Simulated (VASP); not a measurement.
Write the native input for VASP 6.6.1 that does the following.

```
Task                   : single point
Functional             : PBE
Potentials or basis    : VASP PAW PBE potentials, release 64 (Al, B, N)
Cutoff                 : 520 eV
k mesh                 : 6 × 6 × 8
Occupations            : gaussian, width 0.02 eV
Spin                   : no spin polarisation
Dipole correction      : no
Further INCAR settings : ALGO = Normal; EDIFF = 1e-06; NBANDS = 31
```

The structure of Al2B3N5 lies in POSCAR:

```
Al2B3N5
1.0
    2.3202260988     -7.0854550872     -0.0128625464
    2.3202260988      7.0854550872     -0.0128625464
   -1.9488581004      0.0000000000      3.2985829040
Al B N
2 3 5
Direct
    0.7963019810      0.4054243124      0.9858959938
    0.4054243124      0.7963019810      0.9858959938
    0.0158552389      0.1903243368      0.0036022145
    0.6106139484      0.6106139484      0.9995693904
    0.1903243368      0.0158552389      0.0036022145
    0.7021478817      0.8711111215      0.9990294232
    0.2825257494      0.2825257494      0.0023049083
    0.8711111215      0.7021478817      0.9990294232
    0.4148941248      0.0486362550      0.0172876191
    0.0486362550      0.4148941248      0.0172876191
```

These files were run (other wordings do the same):

INCAR

```
SYSTEM = Al2B3N5
ALGO = Normal
EDIFF = 1E-6
ENCUT = 520
GGA = PE
ISIF = 2
ISMEAR = 0
LASPH = .True.
LCHARG = .False.
LREAL = .False.
LWAVE = .False.
NBANDS = 31
NELM = 80
PREC = Accurate
SIGMA = 0.02
```

KPOINTS

```
k-points
0
Gamma
  6 6 8
  0 0 0
```

Potentials or basis: VASP PAW PBE potentials, release 64 (Al, B, N).

Launch:

```console
$ cat potpaw_PBE.64/Al/POTCAR potpaw_PBE.64/B/POTCAR potpaw_PBE.64/N/POTCAR > POTCAR
$ mpirun -np 1 vasp_std > vasp.out
```

Results of the run:

```yaml
Pressure: 0.0 GPa
Largest_force: 0.020 eV/Å
Band_gap_on_the_k_mesh: 2.65 eV (least direct gap 3.27 eV)
```

Wall time 3.3 min on 1 thread of AMD EPYC 9R45 96-Core Processor (Zen 5) (shared host), peak memory 0.4 GiB.
